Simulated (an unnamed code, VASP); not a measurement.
# GaAs in VASP and in the unnamed code

File INCAR:

```
PREC = Accurate
ENCUT = 600
EDIFF = 1E-6
ISMEAR = 0
SIGMA = 0.02
LREAL = F
LASPH = T
NELM = 60
ALGO = Normal
ISIF = 3
LWAVE = F
LCHARG = F
GGA = CA
IBRION = 2
NSW = 100
EDIFFG = -0.1
```

Contents of KPOINTS:

```
Automatic mesh
0
Gamma
  12 12 12
```

POSCAR

```
GaAs
1.0
    0.0000000000      2.8016907960      2.8016907960
    2.8016907960      0.0000000000      2.8016907960
    2.8016907960      2.8016907960      0.0000000000
Ga As
1 1
Direct
    0.0000000000      0.0000000000      0.0000000000
    0.7500000000      0.7500000000      0.7500000000
```

Input for the unnamed code:

```yaml
crystal:
  lattice:
    - [0.0, 2.801690796, 2.801690796]
    - [2.801690796, 0.0, 2.801690796]
    - [2.801690796, 2.801690796, 0.0]
  atoms:
    - { symbol: Ga, position: [0.0, 0.0, 0.0] }
    - { symbol: As, position: [0.75, 0.75, 0.75] }
basis:
  ecutwfc: 420
  xc_grid: 1
kpoints:
  mp_grid: { grid: [12, 12, 12] }
hamiltonian:
  xc: lda
scf:
  occupations: { method: gaussian, width: 0.02 }
  mixing: { algorithm: anderson, beta: 0.9 }
output:
  forces: true
  eigenvalues: true
  stress: true
relax:
  adjacent_minimum: "off"
  f_tol: 0.1
  max_steps: 80
  cell: { stress_tol: 0.05 }
  max_displacement: 0.5
```

Alike in both runs: task relaxation of cell and atoms; functional LDA; k mesh 12 × 12 × 12; occupations gaussian, width 0.02 eV; no spin polarisation.

|  | VASP | unnamed code |
| --- | --- | --- |
| version | VASP 6.6.1 | unnamed code |
| potentials or method | VASP PAW LDA potentials, release 64 (Ga_d, As) | scalar-relativistic, plane waves, PAW |
| plane-wave cutoff (eV) | 600 | 420 |
| valence electrons in the cell | 18 | 28 |

```tsv
	VASP	unnamed code	unnamed code less VASP
gap on the k mesh at the Fermi level, each at its own relaxed structure (eV)	0.54	0.49	-0.049
relaxed volume (Å³/atom)	21.99	21.99	0.000
relaxed length of the cell vector where the two differ most in proportion (Å)	3.962	3.962	0.0000
```

LDA's correlation is that of Perdew and Zunger in VASP and of Perdew and Wang (1992) in the unnamed code. VASP's potentials hold 18 valence electrons a cell and the unnamed code's 28, so a difference there can come from the potentials and not from the codes.

Noted on VASP's run: the relaxation stopped at its first step, so nothing moved.

Time and hardware:

- unnamed code: 4.4 s of wall time on 4 threads of an Intel Xeon at 2.1 GHz (Emerald Rapids), started by `dft run input.yaml --threads 4 --pin off --max-ram 8192MiB --backend cpu --events-out ev --progress --plain --runs-dir out`.

Each run was timed once on a shared host, so it is rough. The unnamed code's time covers its whole relaxation, of 2 steps. The unnamed code was a development build. These times show the scale of the cost.
